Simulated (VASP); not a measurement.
A run of VASP 6.6.1:

File INCAR:

```
ALGO = Normal
EDIFF = 1E-6
EDIFFG = -0.005
ENCUT = 600
GGA = PE
IBRION = 2
ISIF = 3
ISMEAR = -1
LASPH = True
LCHARG = False
LREAL = False
LWAVE = False
NELM = 60
NSW = 60
PREC = Accurate
PSTRESS = 550.0
SIGMA = 0.05
```

File KPOINTS:

```
k-points
0
Gamma
  16 16 9
```

File POSCAR:

```
Nb
1.0
    2.7732844912      0.0000000000      0.0000000000
   -1.3866422456      2.4017348213      0.0000000000
    0.0000000000      0.0000000000      4.4927208758
Nb
2
Direct
    0.3333333333      0.6666666667      0.2500000000
    0.6666666667      0.3333333333      0.7500000000
```

Potentials or basis: VASP PAW PBE potentials, release 64 (Nb_sv).

Run with:

```bash
$ cat potpaw_PBE.64/Nb_sv/POTCAR > POTCAR
$ mpirun -np 1 vasp_std > vasp.out
```

Hardware: 1 thread of Intel(R) Xeon(R) Platinum 8375C CPU @ 2.90GHz (Ice Lake) (shared host).

**Question.** Estimate the wall time of this run.

**Answer.** Run time: 11 min on 1 thread of Intel(R) Xeon(R) Platinum 8375C CPU @ 2.90GHz (Ice Lake) (shared host), peak memory 0.22 GiB. Counts: scf iterations 131, k points 150, ion steps 25.
